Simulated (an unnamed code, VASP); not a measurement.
# MgSnN: VASP beside the unnamed code

Contents of INCAR:

```
SYSTEM = MgSnN
PREC     = Accurate       ! precision mode
ENCUT    = 600            ! plane-wave cutoff, eV
EDIFF    = 1E-7           ! SCF threshold, eV
ISMEAR   = 0              ! smearing method
SIGMA    = 0.1            ! smearing width, eV
LREAL    = .FALSE.        ! projectors in reciprocal space
LASPH    = .TRUE.         ! aspherical terms in the spheres
NELM     = 120            ! most SCF steps
ALGO     = Normal         ! electronic algorithm
ISIF     = 3              ! what is computed and relaxed
LWAVE    = .FALSE.        ! write WAVECAR
LCHARG   = .FALSE.        ! write CHGCAR
GGA      = PE             ! functional
IBRION   = 2              ! ionic algorithm
NSW      = 100            ! ionic steps
EDIFFG   = -0.01          ! ionic threshold
GGA_COMPAT= .FALSE.      
NELMIN   = 4
```

KPOINTS

```
Automatic mesh
0
G
  18 18 10
  0 0 0
```

The input POSCAR:

```
MgSnN
1.0
    3.5505822690      0.0000000000      0.0000000000
   -1.7752911345      3.0748944432      0.0000000000
    0.0000000000      0.0000000000      4.8282787049
Mg Sn N
1 1 1
Direct
    0.0000000000      0.0000000000      0.5000000000
    0.6666666667      0.3333333333      0.0000000000
    0.6666666667      0.3333333333      0.5000000000
```

Input for the unnamed code:

```yaml
crystal:
  lattice:
    - [3.550582269, 0.0, 0.0]
    - [-1.7752911345, 3.0748944432, 0.0]
    - [0.0, 0.0, 4.8282787049]
  atoms:
    - { symbol: Mg, position: [0.0, 0.0, 0.5] }
    - { symbol: Sn, position: [0.6666666667, 0.3333333333, 0.0] }
    - { symbol: "N", position: [0.6666666667, 0.3333333333, 0.5] }
basis:
  ecutwfc: 420
kpoints:
  mp_grid: { grid: [18, 18, 10] }
hamiltonian:
  xc: pbe
scf:
  occupations: { method: gaussian, width: 0.1 }
output:
  forces: true
  stress: true
  eigenvalues: true
relax:
  adjacent_minimum: "off"
  f_tol: 0.01
  max_steps: 80
  cell: { stress_tol: 0.05 }
```

Change from the starting cell: species swapped into the LiNiN type (P-6m2, No. 187).

Alike in both runs: task relaxation of cell and atoms; functional PBE; k mesh 18 × 18 × 10; occupations gaussian, width 0.1 eV; no spin polarisation.

|  | VASP | unnamed code |
| --- | --- | --- |
| version | VASP 6.6.1 | unnamed code |
| potentials or method | VASP PAW PBE potentials, release 64 (Mg, Sn_d, N), cutoff 600 eV | scalar-relativistic, plane waves, PAW |
| valence electrons in the cell | 21 | 29 |

|  | VASP | unnamed code | unnamed code less VASP |
| --- | --- | --- | --- |
| gap on the k mesh at the Fermi level, each at its own relaxed structure (eV) | none | none | - |
| relaxed volume (Å³/atom) | 17.50 | 17.53 | +0.027 |
| relaxed cell length with the largest relative difference (Å) | 3.547 | 3.550 | +0.0032 |

A gap of «none» marks a metal or a gap that the smearing closes. VASP's potentials hold 21 valence electrons a cell and the unnamed code's 29, so a difference there can come from the potentials and not from the codes.

Time and hardware:

- unnamed code: 63 s of wall time on 1 thread of an Arm Neoverse V2, started by `dft run input.yaml --threads 1 --pin off --max-ram 2560MiB --backend cpu --events-out ev --progress --plain --runs-dir out`.

Each run was timed once on a shared host, so it is rough. The unnamed code's time covers its whole relaxation, of 3 steps. The unnamed code was a development build.
